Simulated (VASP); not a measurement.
ScNb: single point with PBE

Crystal: ScNb.

```xyz
2
Lattice="3.0656 0.0000 0.0000 -1.5328 2.6549 0.0000 0.0000 0.0000 5.0722" Properties=species:S:1:pos:R:3 pbc="T T T"
Sc    0.0000    0.0000    0.0000
Nb    0.0000    1.7700    2.5361
```

| Property | Result |
| --- | --- |
| Program | VASP 6.6.1 |
| Task | single point |
| Functional | PBE |
| Potentials or basis | VASP PAW PBE potentials, release 64 (Sc_sv, Nb_sv) |
| Cutoff | 500 eV |
| k mesh | 7 × 6 × 4 |
| Occupations | gaussian, width 0.1 eV |
| Spin | no spin polarisation |
| Dipole correction | no |
| Further INCAR settings | ALGO = Normal; EDIFF = 1e-06; NBANDS = 19; ISYM = 0 |

```
Pressure               : -0.2 GPa
Band gap on the k mesh : zero (bands 12 and 13 overlap by 0.87 eV)
```

Stress tensor (GPa, compression positive):
```
-0.67 -0.32  0.00
-0.32 -0.04  0.00
 0.00  0.00  0.03
```

Levels at points of the mesh, in eV from the Fermi level:
```
           k point  band 10  band 11  band 12  band 13  band 14  band 15
(0.00, 0.00, 0.00)    -2.82     0.60     0.61     0.83     1.06     2.10
(0.00, 0.50, 0.00)    -2.01    -1.74    -0.13     0.89     0.95     1.59
(0.00, 0.00, 0.50)    -3.68    -0.62     0.48     0.49     0.88     1.49
(0.00, 0.50, 0.50)    -2.63    -1.04    -0.30     1.70     1.76     1.78
```

It took 48 s on 1 thread of Intel Xeon 8481C, with other jobs on the host, peak memory 0.21 GiB.

Caveat: the k points lie up to 0.37 Å⁻¹ apart, too coarse for converged energies and pressures of a metal.
